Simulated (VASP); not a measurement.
Write the native input for VASP 6.6.1 that does the following.

| Property | Result |
| --- | --- |
| Task | single point |
| Functional | PBE |
| Potentials or basis | VASP PAW PBE potentials, release 64 (Mn_pv, S) |
| Cutoff | 500 eV |
| k mesh | 3 × 3 × 2 |
| Occupations | gaussian, width 0.15 eV |
| Spin | collinear spin, ferromagnetic start |
| Starting moments | [4.0, 4.0, 0.0, 0.0, 0.0] μB |
| Dipole correction | no |
| Further INCAR settings | ALGO = Normal; EDIFF = 1e-06; NBANDS = 34 |

The structure of Mn2S3 lies in POSCAR:

```
Mn2S3
1.0
    4.4945151723      0.0000000000      0.0000000000
   -2.2472575862      3.8923643169      0.0000000000
    0.0000000000      0.0000000000      4.7707743677
Mn S
2 3
Direct
    0.3333333333      0.6666666667      0.5000000000
    0.6666666667      0.3333333333      0.5000000000
    0.3333333333      0.6666666667      0.0000000000
    0.6666666667      0.3333333333      0.0000000000
    0.0000000000      0.0000000000      0.5000000000
```

The cell was generated, and may not be a known phase.

These files were run (other wordings do the same):

INCAR

```
SYSTEM = Mn2S3
PREC = Accurate ; ENCUT = 500
EDIFF = 1E-6 ; ISMEAR = 0
SIGMA = 0.15 ; LREAL = .False.
LASPH = .True. ; NELM = 200
ALGO = Normal ; ISIF = 2
LWAVE = .False. ; LCHARG = .False.
ISPIN = 2 ; MAGMOM = 4 4 0 0 0
LORBIT = 11 ; LMAXMIX = 4
GGA = PE ; NBANDS = 34
GGA_COMPAT = .False.
```

KPOINTS

```
regular mesh
0
Gamma
  3 3 2
  0 0 0
```

Potentials or basis: VASP PAW PBE potentials, release 64 (Mn_pv, S).

Run with:

```bash
$ cat potpaw_PBE.64/Mn_pv/POTCAR potpaw_PBE.64/S/POTCAR > POTCAR
$ mpirun -np 1 vasp_std > vasp.out
```

Results of the run:

The pressure is 0.0 GPa, the net moment is 7.67 μB per cell and the site moments are Mn +3.44; S +0.06, +0.11 (each value once) μB. The valence electrons inside the program's atomic spheres are Mn 11.58; S 3.59, 3.63 (each value once).

Caveat: the k points lie up to 0.66 Å⁻¹ apart; the run started ferromagnetic, and an antiferromagnetic order may lie lower in energy.

It took 41 s on 1 thread of Intel Xeon 8481C (shared host), peak memory 0.23 GiB.
